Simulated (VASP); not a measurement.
# Mg7Cr16O32 (a cell with a defect) in VASP: single point with PBE+U

Aim: the single point of Mg7Cr16O32 (a cell with a defect) with PBE+U.

Everything below comes from runs of VASP 6.6.1. Logs are shortened: lines on timing, memory, paths and dates and some standing lists are left out, and cuts for length are marked.

### Step 1. The cell of the first run

The cell holds a defect, 55 atoms: a = 8.511 Å, b = 8.511 Å, c = 8.511 Å, α = 90.00°, β = 90.00°, γ = 90.00°.

### Step 2. Single point, PBE+U, collinear spin, antiferromagnetic start

Input file INCAR:

```
SYSTEM = Mg7Cr16O32
PREC     = Accurate       ! precision mode
ENCUT    = 520            ! plane-wave cutoff, eV
EDIFF    = 1E-6           ! SCF threshold, eV
ISMEAR   = 0              ! smearing method
SIGMA    = 0.02           ! smearing width, eV
LREAL    = Auto         
LASPH    = .True.         ! aspherical terms in the spheres
NELM     = 200            ! most SCF steps
ALGO     = Normal         ! electronic algorithm
ISIF     = 2              ! what is computed and relaxed
LWAVE    = .False.        ! write WAVECAR
LCHARG   = .False.        ! write CHGCAR
ISPIN    = 2              ! spin polarisation
MAGMOM   = 0 0 0 0 0 0 0 3 3 3 3 -3 -3 -3 -3 3 3 3 3 -3 -3 -3 -3 0 0 0 0 0 0 0 0 0 0 0 0 0 0 0 0 0 0 0 0 0 0 0 0 0 0 0 0 0 0 0 0 ! initial moments
LORBIT   = 11             ! projections on sites
LMAXMIX  = 4              ! l up to which the mixer works
LDAU     = .True.         ! DFT+U
LDAUTYPE = 2            
LDAUL    = -1 2 -1        ! shell
LDAUU    = 0 3.7 0        ! U, eV
LDAUJ    = 0 0 0        
LDAUPRINT= 1            
GGA      = PE             ! functional
NELECT   = 400.0        
NBANDS   = 236            ! bands
GGA_COMPAT= .False.
```

Input file KPOINTS:

```
regular mesh
0
Gamma
  1 1 1
  0 0 0
```

Input file POSCAR:

```
Mg7Cr16O32
1.0
    8.5106352000      0.0000000000      0.0000000000
    0.0000000000      8.5106352000      0.0000000000
    0.0000000000      0.0000000000      8.5106352000
Mg Cr O
7 16 32
Direct
    0.5000000000      0.5000000000     -0.0000000010
    0.5000000000      0.0000000000      0.5000000020
    0.0000000000      0.5000000000      0.5000000020
    0.2449567534      0.2449567534      0.2447501569
    0.7550432466      0.7550432466      0.2447501569
    0.7550432480      0.2449567520      0.7552498454
    0.2449567520      0.7550432480      0.7552498454
    0.6246815698      0.6246815698      0.6247365787
    0.1254073723      0.1254073723      0.6266336040
    0.1255027066      0.6268216631      0.1255502799
    0.6268216631      0.1255027066      0.1255502799
    0.6246815695      0.3753184305      0.3752634215
    0.1254073716      0.8745926284      0.3733663961
    0.1255027054      0.3731783381      0.8744497183
    0.6268216619      0.8744972946      0.8744497183
    0.3753184302      0.3753184302      0.6247365787
    0.8745926277      0.8745926277      0.6266336040
    0.8744972934      0.3731783369      0.1255502799
    0.3731783369      0.8744972934      0.1255502799
    0.3753184305      0.6246815695      0.3752634215
    0.8745926284      0.1254073716      0.3733663961
    0.8744972946      0.6268216619      0.8744497183
    0.3731783381      0.1255027054      0.8744497183
    0.8543215246      0.8543215246      0.8551793536
    0.3660138360      0.3660138360      0.8626898211
    0.3655657231      0.8621127163      0.3665368342
    0.8621127163      0.3655657231      0.3665368342
    0.3855037672      0.6144962328      0.6152458257
    0.8871492698      0.1128507302      0.6149826112
    0.8871382197      0.6142069336      0.1135417779
    0.3857930664      0.1128617803      0.1135417779
    0.6339861640      0.6339861640      0.8626898211
    0.1456784754      0.1456784754      0.8551793536
    0.1378872837      0.6344342769      0.3665368342
    0.6344342769      0.1378872837      0.3665368342
    0.6144962328      0.3855037672      0.6152458257
    0.1128507302      0.8871492698      0.6149826112
    0.1128617803      0.3857930664      0.1135417779
    0.6142069336      0.8871382197      0.1135417779
    0.8621127162      0.6344342776      0.6334631652
    0.3655657224      0.1378872838      0.6334631652
    0.3660138376      0.6339861624      0.1373101791
    0.8543215249      0.1456784751      0.1448206469
    0.3855037678      0.3855037678      0.3847541759
    0.8871492688      0.8871492688      0.3850173899
    0.8871382191      0.3857930659      0.8864582207
    0.3857930659      0.8871382191      0.8864582207
    0.6344342776      0.8621127162      0.6334631652
    0.1378872838      0.3655657224      0.6334631652
    0.1456784751      0.8543215249      0.1448206469
    0.6339861624      0.3660138376      0.1373101791
    0.6144962322      0.6144962322      0.3847541759
    0.1128507312      0.1128507312      0.3850173899
    0.1128617809      0.6142069341      0.8864582207
    0.6142069341      0.1128617809      0.8864582207
```

Potentials or basis: VASP PAW PBE potentials, release 64 (Mg, Cr_pv, O).

Started as:

```
$ cat potpaw_PBE.64/Mg/POTCAR potpaw_PBE.64/Cr_pv/POTCAR potpaw_PBE.64/O/POTCAR > POTCAR
$ mpirun -np 1 vasp_gam > vasp.out
```

OUTCAR:

```text
SYSTEM = Mg7Cr16O32
   PREC = Accurate
   ENCUT = 520
   EDIFF = 1E-6
   ISMEAR = 0
   LREAL = Auto
   LASPH = .True.
   NELM = 200
   ISIF = 2
   ISPIN = 2
   LORBIT = 11
   GGA = PE
   NELECT = 400.0

 ion  position               nearest neighbor table
   1  0.500  0.500  1.000-  42 1.99  51 1.99  25 1.99  32 1.99
   2  0.500  0.000  0.500-  41 1.99  48 1.99  26 1.99  35 1.99
   3  0.000  0.500  0.500-  40 1.99  49 1.99  27 1.99  34 1.99
   4  0.245  0.245  0.245-  31 1.99  38 1.99  53 1.99  44 2.07
   5  0.755  0.755  0.245-  30 1.99  39 1.99  45 1.99  52 2.07
   6  0.755  0.245  0.755-  46 1.99  55 1.99  29 1.99  36 2.07
   7  0.245  0.755  0.755-  47 1.99  54 1.99  37 1.99  28 2.07
   8  0.625  0.625  0.625-  40 2.02  48 2.02  32 2.03  28 2.04  36 2.04  52 2.05  16 3.00  12 3.00
                            20 3.00  15 3.01  22 3.01  17 3.01
   9  0.125  0.125  0.627-  33 1.96  29 2.03  37 2.03  41 2.05  49 2.05  53 2.06  14 2.98  23 2.98
                            16 3.01  17 3.02  21 3.03  13 3.03
  10  0.126  0.627  0.126-  50 1.95  30 2.03  54 2.04  42 2.05  34 2.05  38 2.06  19 2.98  13 2.98
                            20 3.01  22 3.02  18 3.04  14 3.04
  11  0.627  0.126  0.126-  43 1.95  39 2.03  55 2.04  51 2.05  35 2.05  31 2.06  18 2.98  21 2.98
                            12 3.01  15 3.02  19 3.04  23 3.04
  12  0.625  0.375  0.375-  27 2.02  35 2.02  51 2.03  44 2.04  52 2.04  36 2.05  20 3.00  16 3.00
                             8 3.00  18 3.01  11 3.01  21 3.01
[... 40 lines left out ...]
  42  0.366  0.634  0.137-   1 1.99  20 2.03  19 2.05  10 2.05
  43  0.854  0.146  0.145-  11 1.95  18 1.95  21 1.96
  44  0.386  0.386  0.385-  12 2.04  20 2.04  16 2.05   4 2.07
  45  0.887  0.887  0.385-   5 1.99  13 2.03  21 2.03  17 2.06
  46  0.887  0.386  0.886-   6 1.99  14 2.03  18 2.04  22 2.06
  47  0.386  0.887  0.886-   7 1.99  23 2.03  19 2.04  15 2.06
  48  0.634  0.862  0.633-   2 1.99   8 2.02  17 2.05  15 2.05
  49  0.138  0.366  0.633-   3 1.99  16 2.02   9 2.05  14 2.05
  50  0.146  0.854  0.145-  10 1.95  19 1.95  13 1.96
  51  0.634  0.366  0.137-   1 1.99  12 2.03  11 2.05  18 2.05
  52  0.614  0.614  0.385-  12 2.04  20 2.04   8 2.05   5 2.07
  53  0.113  0.113  0.385-   4 1.99  13 2.03  21 2.03   9 2.06
  54  0.113  0.614  0.886-   7 1.99  22 2.03  10 2.04  14 2.06
  55  0.614  0.113  0.886-   6 1.99  15 2.03  11 2.04  23 2.06

  LATTYP: Found a simple cubic cell.
 ALAT       =     8.5106352000

  Lattice vectors:

 A1 = (   8.5106352000,   0.0000000000,   0.0000000000)
 A2 = (   0.0000000000,   8.5106352000,   0.0000000000)
 A3 = (   0.0000000000,   0.0000000000,   8.5106352000)

Analysis of symmetry for initial positions (statically):
=====================================================================
 Subroutine PRICEL returns:
 Original cell was already a primitive cell.

 Routine SETGRP: Setting up the symmetry group for a
 simple cubic supercell.

 Subroutine GETGRP returns: Found  8 space group operations
 (whereof  8 operations were pure point group operations)
 out of a pool of 48 trial point group operations.

The static configuration has the point symmetry D_2d.

Analysis of symmetry for dynamics (positions and initial velocities):
=====================================================================
 Subroutine PRICEL returns:
 Original cell was already a primitive cell.

 Routine SETGRP: Setting up the symmetry group for a
 simple cubic supercell.

 Subroutine GETGRP returns: Found  8 space group operations
 (whereof  8 operations were pure point group operations)
 out of a pool of 48 trial point group operations.

The dynamic configuration has the point symmetry D_2d.

Analysis of structural, dynamic, and magnetic symmetry:
[... 235 lines left out ...]

atom =   8  type =  2  l = 2

 onsite density matrix

spin component  1
[... 512 lines left out ...]
  o =  0.0413  v = -0.0852  0.9665  0.0227  0.2378 -0.0403  0.0000  0.0000  0.0000  0.0000  0.0000      0.0000  0.0000  0.0000  0.0000  0.0000  0.0000  0.0000  0.0000  0.0000  0.0000
  o =  0.0470  v =  0.5832 -0.1452 -0.0342  0.7982 -0.0235  0.0000  0.0000  0.0000  0.0000  0.0000      0.0000  0.0000  0.0000  0.0000  0.0000  0.0000  0.0000  0.0000  0.0000  0.0000
  o =  0.0552  v =  0.8024  0.2107 -0.0636 -0.5481  0.0858  0.0000  0.0000  0.0000  0.0000  0.0000      0.0000  0.0000  0.0000  0.0000  0.0000  0.0000  0.0000  0.0000  0.0000  0.0000
  o =  0.1947  v =  0.0438 -0.0055  0.9161  0.0180  0.3982  0.0000  0.0000  0.0000  0.0000  0.0000      0.0000  0.0000  0.0000  0.0000  0.0000  0.0000  0.0000  0.0000  0.0000  0.0000
  o =  0.2276  v = -0.0833  0.0216 -0.3938  0.0748  0.9121  0.0000  0.0000  0.0000  0.0000  0.0000      0.0000  0.0000  0.0000  0.0000  0.0000  0.0000  0.0000  0.0000  0.0000  0.0000
  o =  0.2766  v =  0.0000  0.0000  0.0000  0.0000  0.0000 -0.0058 -0.0037 -0.7926 -0.0256 -0.6092      0.0000  0.0000  0.0000  0.0000  0.0000  0.0000  0.0000  0.0000  0.0000  0.0000
  o =  0.3162  v =  0.0000  0.0000  0.0000  0.0000  0.0000  0.0580 -0.0319  0.6080 -0.0592 -0.7890      0.0000  0.0000  0.0000  0.0000  0.0000  0.0000  0.0000  0.0000  0.0000  0.0000
  o =  0.9478  v =  0.0000  0.0000  0.0000  0.0000  0.0000  0.0638 -0.9412 -0.0234 -0.3273  0.0493      0.0000  0.0000  0.0000  0.0000  0.0000  0.0000  0.0000  0.0000  0.0000  0.0000
  o =  0.9498  v =  0.0000  0.0000  0.0000  0.0000  0.0000 -0.6934  0.1942  0.0200 -0.6936  0.0086      0.0000  0.0000  0.0000  0.0000  0.0000  0.0000  0.0000  0.0000  0.0000  0.0000
  o =  0.9549  v =  0.0000  0.0000  0.0000  0.0000  0.0000  0.7154  0.2747 -0.0343 -0.6385  0.0630      0.0000  0.0000  0.0000  0.0000  0.0000  0.0000  0.0000  0.0000  0.0000  0.0000

 number of electron     400.0000245 magnetization      -0.0000000

 Free energy of the ion-electron system (eV)
  ---------------------------------------------------
  ext. energy  EPLUGINS =         0.00000000
  ---------------------------------------------------
  free energy    TOTEN  =      -398.22086875 eV

  energy without entropy =     -398.22086875  energy(sigma->0) =     -398.22086875

 E-fermi :   4.1361     XC(G=0): -10.8176

 val. band max:        4.0391095669   @ k =   0.0000   0.0000   0.0000
 cond. band min:       6.6898836556   @ k =   0.0000   0.0000   0.0000
 fundamental gap:      2.6507740888
 Fermi energy:         4.1360530558

 spin component 1

 k-point     1 :       0.0000    0.0000    0.0000
  band No.  band energies     occupation
      1     -39.9724      1.00000
      2     -39.9393      1.00000
      3     -39.8866      1.00000
      4     -39.8845      1.00000
      5     -39.8779      1.00000
      6     -39.8604      1.00000
[... 204 lines left out ...]
    211       7.8039      0.00000
    212       7.8073      0.00000
 Fermi energy:         4.1360530558

 spin component 2

 k-point     1 :       0.0000    0.0000    0.0000
  band No.  band energies     occupation
      1     -39.9724      1.00000
      2     -39.9393      1.00000
      3     -39.8866      1.00000
      4     -39.8845      1.00000
      5     -39.8779      1.00000
      6     -39.8604      1.00000
[... 204 lines left out ...]
    211       7.8039      0.00000
    212       7.8073      0.00000
 [bands above 212 left out]

------------------------ aborting loop because EDIFF is reached ----------------------------------------

  FORCE on cell =-STRESS in cart. coord.  units (eV):
  Direction    XX          YY          ZZ          XY          YZ          ZX
  --------------------------------------------------------------------------------------
  -------------------------------------------------------------------------------------
  Total       15.8403854     15.8403854     11.7898764      0.0000000      0.0000000      0.0000000
  in kB       41.1709037     41.1709037     30.6431855      0.0000000      0.0000000      0.0000000
  external PRESSURE =      37.6616643 kB  Pullay stress =       0.0000000 kB

 VOLUME and BASIS-vectors are now :
 -----------------------------------------------------------------------------
  energy-cutoff  :      520.00
  volume of cell :      616.43
      direct lattice vectors                 reciprocal lattice vectors
     8.510635200  0.000000000  0.000000000     0.117500043  0.000000000  0.000000000
     0.000000000  8.510635200  0.000000000     0.000000000  0.117500043  0.000000000
     0.000000000  0.000000000  8.510635200     0.000000000  0.000000000  0.117500043

 POSITION                                       TOTAL-FORCE (eV/Angst)
 -----------------------------------------------------------------------------------
      4.25532      4.25532      8.51064        -0.000000      0.000000      0.000000
      4.25532      0.00000      4.25532        -0.000000      0.000000      0.000000
      0.00000      4.25532      4.25532        -0.000000      0.000000      0.000000
      2.08474      2.08474      2.08298        -0.002069     -0.002069     -0.001250
      6.42590      6.42590      2.08298         0.002069      0.002069     -0.001250
      6.42590      2.08474      6.42766         0.002069     -0.002069      0.001250
[... 47 lines left out ...]
      0.96053      5.22729      7.54432         0.137833      0.066893     -0.127822
      5.22729      0.96053      7.54432         0.066893      0.137833     -0.127822
 -----------------------------------------------------------------------------------
    total drift:                                0.000012      0.000012      0.000073

  FREE ENERGIE OF THE ION-ELECTRON SYSTEM (eV)
  ---------------------------------------------------
  free  energy   TOTEN  =      -398.2208687481 eV

  energy  without entropy=     -398.2208687481  energy(sigma->0) =     -398.22086875

 total charge

# of ion       s       p       d       tot
------------------------------------------
    1        0.158   0.173   0.071   0.403
    2        0.157   0.172   0.071   0.400
    3        0.157   0.172   0.071   0.400
    4        0.154   0.166   0.068   0.387
    5        0.154   0.166   0.068   0.387
    6        0.154   0.166   0.068   0.387
[... 47 lines left out ...]
   54        1.549   3.524   0.000   5.073
   55        1.549   3.524   0.000   5.073
--------------------------------------------------
tot         55.397 215.017  64.138 334.552

 magnetization (x)

# of ion       s       p       d       tot
------------------------------------------
    1        0.000   0.000   0.000   0.000
    2        0.000   0.000   0.000   0.000
    3        0.000   0.000   0.000   0.000
    4       -0.000  -0.000  -0.000  -0.001
    5       -0.000  -0.000  -0.000  -0.001
    6        0.000   0.000   0.000   0.001
[... 47 lines left out ...]
   54        0.001   0.004   0.000   0.005
   55        0.001   0.004   0.000   0.005
--------------------------------------------------
tot          0.000   0.000   0.000   0.000
```

It took 5.6 min on 1 thread of AMD EPYC 9R45 (Zen 5), shared host; peak memory 0.77 GiB.

What came out:

| Item | Value |
| --- | --- |
| Free energy | -398.2209 eV |
| Largest force | 0.257 eV/Å |
| Net moment | 0.00 μB per cell |
| Site moments | Mg +0.00, -0.00 (each value once); Cr +2.93, +2.92, -2.93, -2.92 (each value once); O +0.01, -0.01 (each value once) μB |
| Valence electrons inside the program's atomic spheres | Mg 0.40, 0.39 (each value once); Cr 10.59, 10.61 (each value once); O 5.05, 5.07, 5.06 (each value once) |

Forces on the atoms (eV/Å):
```
Mg   0.000  0.000  0.000
Mg   0.000  0.000  0.000
Mg   0.000  0.000  0.000
Mg  -0.002 -0.002 -0.001
Mg   0.002  0.002 -0.001
Mg   0.002 -0.002  0.001
Mg  -0.002  0.002  0.001
Cr  -0.009 -0.009 -0.010
Cr  -0.006 -0.006 -0.069
Cr  -0.006 -0.082 -0.007
Cr  -0.082 -0.006 -0.007
Cr  -0.009  0.009  0.010
Cr  -0.006  0.006  0.069
Cr  -0.006  0.082  0.007
Cr  -0.082  0.006  0.007
Cr   0.009  0.009 -0.010
Cr   0.006  0.006 -0.069
Cr   0.006  0.082 -0.007
Cr   0.082  0.006 -0.007
Cr   0.009 -0.009  0.010
Cr   0.006 -0.006  0.069
Cr   0.006 -0.082  0.007
Cr   0.082 -0.006  0.007
O    0.152  0.152  0.140
O    0.127  0.127  0.127
O    0.132  0.134  0.122
O    0.134  0.132  0.122
O   -0.118  0.118  0.108
O   -0.139  0.139  0.062
O   -0.138  0.067  0.128
O   -0.067  0.138  0.128
O   -0.127 -0.127  0.127
O   -0.152 -0.152  0.140
O   -0.134 -0.132  0.122
O   -0.132 -0.134  0.122
O    0.118 -0.118  0.108
O    0.139 -0.139  0.062
O    0.138 -0.067  0.128
O    0.067 -0.138  0.128
O    0.134 -0.132 -0.122
O    0.132 -0.134 -0.122
O    0.127 -0.127 -0.127
O    0.152 -0.152 -0.140
O   -0.118 -0.118 -0.108
O   -0.139 -0.139 -0.062
O   -0.138 -0.067 -0.128
O   -0.067 -0.138 -0.128
O   -0.132  0.134 -0.122
O   -0.134  0.132 -0.122
O   -0.152  0.152 -0.140
O   -0.127  0.127 -0.127
O    0.118  0.118 -0.108
O    0.139  0.139 -0.062
O    0.138  0.067 -0.128
O    0.067  0.138 -0.128
```

Eigenvalues of the final occupation matrices:
```csv
site,spin,trace,eigenvalues
site 8 d,1,3.44,0.29 0.30 0.95 0.95 0.95
site 8 d,2,0.56,0.05 0.05 0.05 0.21 0.21
site 9 d,1,3.44,0.27 0.32 0.95 0.95 0.95
site 9 d,2,0.57,0.04 0.05 0.05 0.20 0.22
site 10 d,1,3.45,0.28 0.32 0.95 0.95 0.95
site 10 d,2,0.57,0.04 0.05 0.06 0.19 0.23
site 11 d,1,3.45,0.28 0.32 0.95 0.95 0.95
site 11 d,2,0.57,0.04 0.05 0.06 0.19 0.23
site 12 d,1,0.56,0.05 0.05 0.05 0.21 0.21
site 12 d,2,3.44,0.29 0.30 0.95 0.95 0.95
site 13 d,1,0.57,0.04 0.05 0.05 0.20 0.22
site 13 d,2,3.44,0.27 0.32 0.95 0.95 0.95
```

Caveat: the k points lie up to 0.74 Å⁻¹ apart; the cell carries a net charge on a neutralising background, which shifts energy and pressure; the cell is charged against a uniform background, so pressure and absolute levels hang on convention. The state reached can hang on the start; a lower one may exist.
